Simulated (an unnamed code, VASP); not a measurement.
# MoS2: VASP beside the unnamed code

```xyz
3
Lattice="3.1839 0.0000 0.0000 -1.5919 2.7573 0.0000 0.0000 0.0000 30.5725" Properties=species:S:1:pos:R:3 pbc="T T T"
Mo    0.0000    1.8382    9.0000
S     1.5919    0.9191   10.5524
S     1.5919    0.9191    7.4476
```

Alike in both runs: task single point; functional HSE06; k mesh 6 × 6 × 1; no spin polarisation.

```csv
,VASP,unnamed code
version,VASP 6.6.1,unnamed code
potentials or method,"VASP PAW PBE potentials, release 64 (Mo_sv, S)","plane waves, PAW"
plane-wave cutoff (eV),520,420
occupations,"gaussian, width 0.01 eV",fixed
valence electrons in the cell,26,26
```

VASP gave:

* gap on the k mesh at the Fermi level (eV): 2.12
* rms of the force components (eV/Å): 0.162

Problem. Estimate the unnamed code's values.

Solution. gap on the k mesh at the Fermi level (eV): 2.11; rms of the force components (eV/Å): 0.149.

Atom by atom the forces differ by 0.013 eV/Å (rms over components). The unnamed code's warnings: stress exchange threshold loose, stress scf threshold loose.

Cost of the runs:

- unnamed code: 54 s of wall time on 1 NVIDIA H100 GPU, with 2 threads of an AMD EPYC 7R13 (Zen 3).

Each run was timed once on a host shared with other jobs, which can slow it. A time includes anything else that the run computed. The unnamed code was a development build.
